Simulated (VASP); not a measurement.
**GaSn3Te3N: single point with PBE**

The system is GaSn3Te3N.

```
Ga Sn Te N
1.0
     4.21840    0.00000    0.00000
     0.00000    4.21840    0.00000
     0.00000    0.00000   13.14936
Ga Sn Te N
1 3 3 1
Direct
  0.50000 0.50000 0.00000
  0.00000 0.00000 0.15825
  0.50000 0.50000 0.50000
  0.00000 0.00000 0.84175
  0.50000 0.50000 0.23142
  0.00000 0.00000 0.50000
  0.50000 0.50000 0.76858
  0.00000 0.00000 0.00000
```

The cell was generated, and may not be a known phase.

```json
{
 "Program": "VASP 6.6.1",
 "Task": "single point",
 "Functional": "PBE",
 "Potentials or basis": "VASP PAW PBE potentials, release 64 (Ga_d, Sn_d, Te, N)",
 "Cutoff": "600 eV",
 "k mesh": "3 × 3 × 1",
 "Occupations": "gaussian, width 0.15 eV",
 "Spin": "no spin polarisation",
 "Dipole correction": "no",
 "Further INCAR settings": "ALGO = Normal; EDIFF = 1e-06; NBANDS = 49"
}
```

The pressure is 0.4 GPa and the largest force is 0.014 eV/Å. The band gap on the k mesh is zero (bands 39 and 40 overlap by 0.93 eV).

Forces on the atoms (eV/Å):
```
Ga   0.000  0.000  0.000
Sn   0.000  0.000  0.013
Sn   0.000  0.000  0.000
Sn   0.000  0.000 -0.013
Te   0.000  0.000 -0.014
Te   0.000  0.000  0.000
Te   0.000  0.000  0.014
N    0.000  0.000  0.000
```

Stress tensor (GPa, compression positive):
```
0.47 0.00 0.00
0.00 0.47 0.00
0.00 0.00 0.16
```

Levels at points of the mesh, in eV from the Fermi level:
```
           k point  band 38  band 39  band 40  band 41  band 42  band 43
(0.00, 0.00, 0.00)    -1.10    -1.10    -0.71     2.34     3.34     3.81
```

Run time: 120 s on 1 thread of Intel Xeon 8481C, with other jobs on the host, peak memory 0.38 GiB.

Caveat: the k points lie up to 0.50 Å⁻¹ apart, too coarse for converged energies and pressures of a metal; spin-orbit coupling is left out, which moves the levels of the heavy elements.
